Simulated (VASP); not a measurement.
# CdInAsS (an interface model) in VASP: single point with PBEsol

Aim: the single point of CdInAsS (an interface model) with PBEsol.

Everything below comes from runs of VASP 6.6.1. Logs are shortened: lines on timing, memory, paths and dates and some standing lists are left out, and cuts for length are marked.

## (1) The cell of the first run

The cell holds layers of an interface, 16 atoms: a = 4.122 Å, b = 6.717 Å, c = 14.762 Å, α = 90.00°, β = 90.00°, γ = 90.00°.

## (2) Single point, PBEsol

INCAR reads:

```
SYSTEM = CdInAsS
PREC     = Accurate       ! precision mode
ENCUT    = 400            ! plane-wave cutoff, eV
EDIFF    = 1E-6           ! SCF threshold, eV
ISMEAR   = 0              ! smearing method
SIGMA    = 0.03           ! smearing width, eV
LREAL    = .FALSE.        ! projectors in reciprocal space
LASPH    = .TRUE.         ! aspherical terms in the spheres
NELM     = 120            ! most SCF steps
ALGO     = Normal         ! electronic algorithm
ISIF     = 2              ! what is computed and relaxed
LWAVE    = .FALSE.        ! write WAVECAR
LCHARG   = .TRUE.         ! write CHGCAR
GGA      = PS             ! functional
LELF     = .TRUE.         ! ELF
LVHAR    = .TRUE.       
NBANDS   = 86             ! bands
GGA_COMPAT= .FALSE.
```

KPOINTS reads:

```
Automatic mesh
0
G
  6 4 2
  0 0 0
```

POSCAR reads:

```
CdInAsS
1.0
    4.1220757339      0.0000000000      0.0000000000
    0.0000000000      6.7170870917      0.0000000000
    0.0000000000      0.0000000000     14.7624926517
Cd S In As
4 4 4 4
Direct
    0.5000000000     -0.0081371013      0.0021375526
    1.0000000000      0.4803247546      0.0764591413
    1.0000000000     -0.0196752454      0.2460420403
    0.5000000000      0.4918628987      0.3203636289
    0.5000000000      0.6134142995     -0.0024745145
    1.0000000000      0.1071575285      0.0859889902
    1.0000000000      0.6071575285      0.2365121913
    0.5000000000      0.1134142995      0.3249756961
    0.5000000000      0.0073042552      0.4899086378
    1.0000000000      0.5251674354      0.5783309616
    1.0000000000      0.0251674354      0.7441702200
    0.5000000000      0.5073042552      0.8325925438
    0.5000000000      0.6263443985      0.4841282332
    1.0000000000      0.1404244296      0.5755928338
    1.0000000000      0.6404244296      0.7469083478
    0.5000000000      0.1263443985      0.8383729484
```

Potentials or basis: VASP PAW PBE potentials, release 64 (Cd, S, In_d, As).

Started as:

```bash
cat potpaw_PBE.64/Cd/POTCAR potpaw_PBE.64/S/POTCAR potpaw_PBE.64/In_d/POTCAR potpaw_PBE.64/As/POTCAR > POTCAR
mpirun -np 1 vasp_std > vasp.out
```

OUTCAR:

```text
SYSTEM = CdInAsS
   PREC = Accurate
   ENCUT = 400
   EDIFF = 1E-6
   ISMEAR = 0
   LREAL = .FALSE.
   LASPH = .TRUE.
   NELM = 120
   ISIF = 2
   GGA = PS

 ion  position               nearest neighbor table
   1  0.500  0.992  0.002-   6 2.53   6 2.53   5 2.54  16 2.58
   2  0.000  0.480  0.076-   6 2.51   7 2.51   5 2.53   5 2.53
   3  0.000  0.980  0.246-   7 2.51   6 2.51   8 2.53   8 2.53
   4  0.500  0.492  0.320-   7 2.53   7 2.53   8 2.54  13 2.58
   5  0.500  0.613  0.998-   2 2.53   2 2.53  12 2.54   1 2.54
   6  0.000  0.107  0.086-   2 2.51   3 2.51   1 2.53   1 2.53
[... 8 lines left out ...]
  15  0.000  0.640  0.747-  12 2.58  12 2.58  11 2.58  10 2.61
  16  0.500  0.126  0.838-  12 2.56  11 2.58  11 2.58   1 2.58

  LATTYP: Found a simple orthorhombic cell.
 ALAT       =     4.1220757339
 B/A-ratio  =     1.6295399515
 C/A-ratio  =     3.5813249452

  Lattice vectors:

 A1 = (   4.1220757339,   0.0000000000,   0.0000000000)
 A2 = (   0.0000000000,   6.7170870917,   0.0000000000)
 A3 = (   0.0000000000,   0.0000000000,  14.7624926517)

Analysis of symmetry for initial positions (statically):
=====================================================================
 Subroutine PRICEL returns:
 Original cell was already a primitive cell.

 Routine SETGRP: Setting up the symmetry group for a
 simple orthorhombic supercell.

 Subroutine GETGRP returns: Found  4 space group operations
 (whereof  2 operations were pure point group operations)
 out of a pool of  8 trial point group operations.

The static configuration has the point symmetry C_1h.
 The point group associated with its full space group is C_2v.

Analysis of symmetry for dynamics (positions and initial velocities):
=====================================================================
 Subroutine PRICEL returns:
 Original cell was already a primitive cell.

 Routine SETGRP: Setting up the symmetry group for a
 simple orthorhombic supercell.

 Subroutine GETGRP returns: Found  4 space group operations
 (whereof  2 operations were pure point group operations)
 out of a pool of  8 trial point group operations.

The dynamic configuration has the point symmetry C_1h.
 The point group associated with its full space group is C_2v.

 Subroutine INISYM returns: Found  4 space group operations
 (whereof  2 operations are pure point group operations),
 and found     1 'primitive' translations

----------------------------------------------------------------------------------------

                                     Primitive cell

  volume of cell :     408.7489

  direct lattice vectors                    reciprocal lattice vectors
     4.122075734  0.000000000  0.000000000     0.242596222  0.000000000  0.000000000
     0.000000000  6.717087092  0.000000000     0.000000000  0.148874056  0.000000000
     0.000000000  0.000000000 14.762492652     0.000000000  0.000000000  0.067739238

  length of vectors
     4.122075734  6.717087092 14.762492652     0.242596222  0.148874056  0.067739238

  position of ions in fractional coordinates (direct lattice)
     0.500000000  0.991862899  0.002137553
     0.000000000  0.480324755  0.076459141
     0.000000000  0.980324755  0.246042040
     0.500000000  0.491862899  0.320363629
     0.500000000  0.613414300  0.997525485
     0.000000000  0.107157528  0.085988990
[... 8 lines left out ...]
     0.000000000  0.640424430  0.746908348
     0.500000000  0.126344399  0.838372948

  ion indices of the primitive-cell ions
   primitive index   ion index
                 1           1
                 2           2
                 3           3
                 4           4
                 5           5
                 6           6
[... 8 lines left out ...]
                15          15
                16          16

----------------------------------------------------------------------------------------

 KPOINTS: Automatic mesh

Automatic generation of k-mesh.
 Grid dimensions read from file:
 generate k-points for:    6    4    2

 Generating k-lattice:

  Cartesian coordinates                     Fractional coordinates (reciprocal lattice)
     0.040432704  0.000000000  0.000000000     0.166666667  0.000000000  0.000000000
     0.000000000  0.037218514  0.000000000     0.000000000  0.250000000  0.000000000
     0.000000000  0.000000000  0.033869619     0.000000000  0.000000000  0.500000000

  Length of vectors
     0.040432704  0.037218514  0.033869619

  Shift w.r.t. Gamma in fractional coordinates (k-lattice)
     0.000000000  0.000000000  0.000000000

 Subroutine IBZKPT returns following result:
 ===========================================

 Found     24 irreducible k-points:

 Following reciprocal coordinates:
            Coordinates               Weight
  0.000000  0.000000  0.000000      1.000000
  0.166667  0.000000  0.000000      2.000000
  0.333333  0.000000  0.000000      2.000000
  0.500000  0.000000  0.000000      1.000000
  0.000000  0.250000  0.000000      2.000000
  0.166667  0.250000  0.000000      4.000000
[... 16 lines left out ...]
  0.333333  0.500000  0.500000      2.000000
  0.500000  0.500000  0.500000      1.000000
   k-points           NKPTS =     24   k-points in BZ     NKDIM =     24   number of bands    NBANDS=     86
   number of dos      NEDOS =    301   number of ions     NIONS =     16
   total plane-waves  NPLWV = 129024
   dimension x,y,z NGX =    28 NGY =   48 NGZ =   96
   dimension x,y,z NGXF=    56 NGYF=   96 NGZF=  192
   ions per type =               4   4   4   4
   NGX,Y,Z   is equivalent  to a cutoff of  11.29, 11.88, 10.81 a.u.
   NGXF,Y,Z  is equivalent  to a cutoff of  22.59, 23.76, 21.62 a.u.
 SYSTEM =  CdInAsS
   PREC   = accura    normal or accurate (medium, high low for compatibility)
   ISTART =      0    job   : 0-new  1-cont  2-samecut
   ICHARG =      2    charge: 1-file 2-atom 10-const
   ISPIN  =      1    spin polarized calculation?
   LNONCOLLINEAR =      F non collinear calculations
   LSORBIT =      F    spin-orbit coupling
   LASPH  =      T    aspherical Exc in radial PAW
   ENCUT  =  400.0 eV  29.40 Ry    5.42 a.u.   6.72 10.95 24.07*2*pi/ulx,y,z
   NELM   =    120;   NELMIN=  2; NELMDL= -5     # of ELM steps
   EDIFF  = 0.1E-05   stopping-criterion for ELM
   LREAL  =      F    real-space projection
   EDIFFG = 0.1E-04   stopping-criterion for IOM
   NSW    =      0    number of steps for IOM
   IBRION =     -1    ionic relax: 0-MD 1-quasi-New 2-CG
   NFREE  =      0    steps in history (QN), initial steepest desc. (CG)
   ISIF   =      2    stress and relaxation
   ISYM   =      2    0-nonsym 1-usesym 2-fastsym
   POTIM  = 0.5000    time-step for ionic-motion
   TEBEG  =    0.0;   TEEND  =   0.0 temperature during run
   PSTRESS=    0.0 pullay stress
   NELECT =     144.0000    total number of electrons
   NUPDOWN=      -1.0000    fix difference up-down
   EMIN   =  10.00;   EMAX   =-10.00  energy-range for DOS
   EFERMI =   0.00;   METHOD = LEGACY
   ISMEAR =     0;   SIGMA  =   0.03  broadening in eV -4-tet -1-fermi 0-gaus
   EFERMI_NEDOS =   21; number of points for ismear=-14 and -15
   IALGO  =     38    algorithm
   IMIX   =      4    mixing-type and parameters
     AMIX     =   0.40;   BMIX     =  1.00
     AMIX_MAG =   1.60;   BMIX_MAG =  1.00
  volume/ion in A,a.u.               =      25.55       172.40
  Fermi-wavevector in a.u.,A,eV,Ry     =   1.156228  2.184954 18.189125  1.336863
  Thomas-Fermi vector in A             =   2.292850
   LORBIT       =      0    0 simple, 1 ext, 2 COOP (PROOUT), +10 PAW based schemes
   GGA     = PS    functional components
   LHFCALC =     F    Hartree Fock is set to
   AEXX    =    0.0000 exact exchange contribution
   IVDW    =     0    specifies the selected vdW correction
   LEPSILON=     F    determine dielectric tensor
   LRPA    =     F    only Hartree local field effects (RPA)
 non-spin polarized calculation
 Gauss-broadening in eV      SIGMA  =   0.03
  energy-cutoff  :      400.00
  volume of cell :      408.75
 maximum number of plane-waves:      7464
 NGX is ok and might be reduce to    28
   NGX = 13   NGY = 21   NGZ = 49

 number of electron     143.9999983 magnetization

 Free energy of the ion-electron system (eV)
  ---------------------------------------------------
  ext. energy  EPLUGINS =         0.00000000
  ---------------------------------------------------
  free energy    TOTEN  =       -60.71128963 eV

  energy without entropy =      -60.71059165  energy(sigma->0) =      -60.71094064

 E-fermi :   3.7028     XC(G=0):  -9.4439

 val. band max:        3.6982742211   @ k =   0.0000   0.0000   0.5000
 cond. band min:       3.7071212168   @ k =   0.0000   0.0000   0.0000
 fundamental gap:      0.0088469957
 Fermi energy:         3.7027773275

 k-point     1 :       0.0000    0.0000    0.0000
  band No.  band energies     occupation
      1     -11.0339      2.00000
      2     -11.0314      2.00000
      3     -10.9735      2.00000
      4     -10.9675      2.00000
      5     -10.8228      2.00000
      6     -10.8209      2.00000
[... 76 lines left out ...]
     83       7.6507      0.00000
     84       7.8543      0.00000

 k-point     2 :       0.1667    0.0000    0.0000
  band No.  band energies     occupation
      1     -11.0261      2.00000
      2     -11.0208      2.00000
      3     -10.9761      2.00000
      4     -10.9736      2.00000
      5     -10.8578      2.00000
      6     -10.8476      2.00000
[... 1903 lines left out ...]
     83       7.5589      0.00000
     84       7.5589      0.00000

 k-point    24 :       0.5000    0.5000    0.5000
  band No.  band energies     occupation
      1     -11.0019      2.00000
      2     -11.0019      2.00000
      3     -10.9944      2.00000
      4     -10.9944      2.00000
      5     -10.8970      2.00000
      6     -10.8970      2.00000
[... 76 lines left out ...]
     83       7.1096      0.00000
     84       7.1096      0.00000
 [bands above 84 left out]

------------------------ aborting loop because EDIFF is reached ----------------------------------------

  FORCE on cell =-STRESS in cart. coord.  units (eV):
  Direction    XX          YY          ZZ          XY          YZ          ZX
  --------------------------------------------------------------------------------------
  -------------------------------------------------------------------------------------
  Total        6.5153878      8.3121100      2.0288582      0.0000000      0.0000000      0.0000000
  in kB       25.5384311     32.5810612      7.9525357      0.0000000      0.0000000      0.0000000
  external PRESSURE =      22.0240093 kB  Pullay stress =       0.0000000 kB

 VOLUME and BASIS-vectors are now :
 -----------------------------------------------------------------------------
  energy-cutoff  :      400.00
  volume of cell :      408.75
      direct lattice vectors                 reciprocal lattice vectors
     4.122075734  0.000000000  0.000000000     0.242596222  0.000000000  0.000000000
     0.000000000  6.717087092  0.000000000     0.000000000  0.148874056  0.000000000
     0.000000000  0.000000000 14.762492652     0.000000000  0.000000000  0.067739238

 POSITION                                       TOTAL-FORCE (eV/Angst)
 -----------------------------------------------------------------------------------
      2.06104      6.66243      0.03156         0.000000      0.000607     -0.004252
      0.00000      3.22638      1.12873         0.000000     -0.002962     -0.003408
      0.00000      6.58493      3.63219         0.000000     -0.002962      0.003408
      2.06104      3.30389      4.72937         0.000000      0.000607      0.004252
      2.06104      4.12036     14.72596         0.000000     -0.008324     -0.035174
      0.00000      0.71979      1.26941         0.000000     -0.000492      0.002632
[... 8 lines left out ...]
      0.00000      4.30179     11.02623         0.000000      0.000991     -0.002968
      2.06104      0.84867     12.37647         0.000000      0.006966     -0.017006
 -----------------------------------------------------------------------------------
    total drift:                                0.000000     -0.002139     -0.000094

  FREE ENERGIE OF THE ION-ELECTRON SYSTEM (eV)
  ---------------------------------------------------
  free  energy   TOTEN  =       -60.7112896330 eV

  energy  without entropy=      -60.7105916518  energy(sigma->0) =      -60.71094064
```

Wall time 24 min (1 thread of Intel Xeon 8259CL, shared host); peak memory 0.66 GiB.

What came out:

```yaml
Free_energy: -60.7113 eV
Pressure: 2.2 GPa
Largest_force: 0.036 eV/Å
```

Forces on the atoms (eV/Å):
```
Cd   0.000  0.001 -0.004
Cd   0.000 -0.003 -0.003
Cd   0.000 -0.003  0.003
Cd   0.000  0.001  0.004
S    0.000 -0.008 -0.035
S    0.000  0.000  0.003
S    0.000  0.000 -0.003
S    0.000 -0.008  0.035
In   0.000  0.003 -0.010
In   0.000  0.001  0.000
In   0.000  0.001  0.000
In   0.000  0.003  0.010
As   0.000  0.007  0.017
As   0.000  0.001  0.003
As   0.000  0.001 -0.003
As   0.000  0.007 -0.017
```

Stress tensor (GPa, compression positive):
```
2.55 0.00 0.00
0.00 3.26 0.00
0.00 0.00 0.80
```

Caveat: the PAW data sets were made with another functional, which shifts forces and pressure a little; spin-orbit coupling is left out, which moves the levels of the heavy elements.
